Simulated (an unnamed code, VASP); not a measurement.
## SnO: VASP beside the unnamed code

```
CELL_PARAMETERS angstrom
3.83710 0.00000 0.00000
0.00000 3.83710 -0.19185
0.00000 -0.23811 4.76213
ATOMIC_POSITIONS crystal
Sn 0.00000 0.50000 0.24324
Sn 0.50000 0.00000 0.75676
O 0.00000 0.00000 0.00000
O 0.50000 0.50000 0.00000
```

Change from the starting cell: strain -0.1000 x Voigt [0, 0, 0, 1, 0, 0], atoms carried along.

Alike in both runs: task single point; functional PBE; dispersion D3(BJ); k mesh 12 × 12 × 10; occupations gaussian, width 0.15 eV; no spin polarisation.

```csv
,VASP,unnamed code
version,VASP 6.6.1,unnamed code
potentials or method,"VASP PAW PBE potentials, release 64 (Sn_d, O)","scalar-relativistic, plane waves, PAW"
plane-wave cutoff (eV),520,420
valence electrons in the cell,40,40
```

|  | VASP | unnamed code | unnamed code less VASP |
| --- | --- | --- | --- |
| pressure (GPa) | 1.4 | 1.2 | -0.21 |
| traceless stress, the component that is largest in VASP (GPa) | 5.38 | 5.26 | -0.121 |
| rms of the force components (eV/Å) | 0.301 | 0.278 | -0.0231 |

Atom by atom the forces differ by 0.036 eV/Å (rms over components).

Run times:

- unnamed code: 32 s of wall time on 1 thread of an Arm Neoverse V2, started by `dft run input.yaml --threads 1 --pin off --max-ram 2560MiB --backend cpu --events-out ev --progress --plain --runs-dir out`.

Each time is that of a single run on a host shared with other jobs, which can slow it. A time includes anything else that the run computed. The unnamed code was a development build.
